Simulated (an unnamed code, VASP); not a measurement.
**Si in VASP and in the unnamed code**

File POSCAR:

```
Si
1.0
   -3.8319083593      0.0000000000      0.0000000000
    0.0000000000      0.0000000000     -6.3418199252
    0.0000000000     -6.6370599682      0.0000000000
Si
8
Direct
    0.4869516713      0.9369091215      0.1666666667
    1.0130483287      0.9369091215      0.6666666667
   -0.0130483287      0.4369091215      0.3333333333
    0.5130483287      0.4369091215      0.8333333333
    0.5130483287      0.5630908785      0.1666666667
    0.9869516713      0.5630908785      0.6666666667
    0.0130483287      0.0630908785      0.3333333333
    0.4869516713      0.0630908785      0.8333333333
```

File INCAR.step1:

```
  PREC = Accurate
  ENCUT = 550
  ISMEAR = 0
  SIGMA = 0.05
  LREAL = False
  LASPH = True
  NELM = 120
  NBANDS = 26
  GGA = PE
  ALGO = Normal
  EDIFF = 1E-5
  LWAVE = True
  LCHARG = False
  GGA_COMPAT = False
```

INCAR.step2

```
  PREC = Accurate
  ENCUT = 550
  EDIFF = 1E-6
  ISMEAR = 0
  SIGMA = 0.05
  LREAL = False
  LASPH = True
  NELM = 120
  ALGO = Normal
  ISIF = 2
  LWAVE = False
  LCHARG = False
  METAGGA = R2SCAN
  LMIXTAU = True
  NBANDS = 26
  ISTART = 1
  GGA_COMPAT = False
```

File KPOINTS:

```
Automatic mesh
0
Gamma
  8 4 4
```

Input for the unnamed code:

```yaml
crystal:
  lattice:
    - [-3.8319083593, 0.0, 0.0]
    - [0.0, 0.0, -6.3418199252]
    - [0.0, -6.6370599682, 0.0]
  atoms:
    - { symbol: Si, position: [0.4869516713, 0.9369091215, 0.1666666667] }
    - { symbol: Si, position: [1.0130483287, 0.9369091215, 0.6666666667] }
    - { symbol: Si, position: [-0.0130483287, 0.4369091215, 0.3333333333] }
    - { symbol: Si, position: [0.5130483287, 0.4369091215, 0.8333333333] }
    - { symbol: Si, position: [0.5130483287, 0.5630908785, 0.1666666667] }
    - { symbol: Si, position: [0.9869516713, 0.5630908785, 0.6666666667] }
    - { symbol: Si, position: [0.0130483287, 0.0630908785, 0.3333333333] }
    - { symbol: Si, position: [0.4869516713, 0.0630908785, 0.8333333333] }
basis:
  ecutwfc: 500
kpoints:
  mp_grid: { grid: [8, 4, 4] }
hamiltonian:
  xc: r2scan
scf:
  occupations: { method: gaussian, width: 0.05 }
output:
  forces: true
  stress: true
  eigenvalues: true
```

Change from the starting cell: mode 18 (488.1 1/cm) frozen in, largest displacement +0.050 Å.

Alike in both runs: task single point; functional r2SCAN; k mesh 8 × 4 × 4; occupations gaussian, width 0.05 eV; no spin polarisation.

|  | VASP | unnamed code |
| --- | --- | --- |
| version | VASP 6.6.1 | unnamed code |
| potentials or method | VASP PAW PBE potentials, release 64 (Si) | scalar-relativistic, plane waves, PAW |
| plane-wave cutoff (eV) | 550 | 500 |
| valence electrons in the cell | 32 | 32 |

```tsv
	VASP	unnamed code	unnamed code less VASP
gap on the k mesh at the Fermi level (eV)	0.55	0.53	-0.015
least direct gap on the mesh (eV)	0.55	0.53	-0.015
pressure (GPa)	0.2	0.4	+0.24
traceless stress, the component that is largest in VASP (GPa)	-0.41	-0.40	+0.013
rms of the force components (eV/Å)	0.717	0.720	+0.0024
```

VASP's potentials were made for PBE, not for r2SCAN. Atom by atom the forces differ by 0.003 eV/Å (rms over components).

Time and hardware:

- unnamed code: 6.9 s of wall time on 2 threads of an Intel Xeon 6975P-C (Granite Rapids), started by `dft run input.yaml --threads 2 --pin off --max-ram 5120MiB --backend cpu --events-out ev --progress --plain --runs-dir out`.

Each run was timed once on a host shared with other jobs, which can slow it. A run may also have computed things that aren't shown. The unnamed code was a development build.
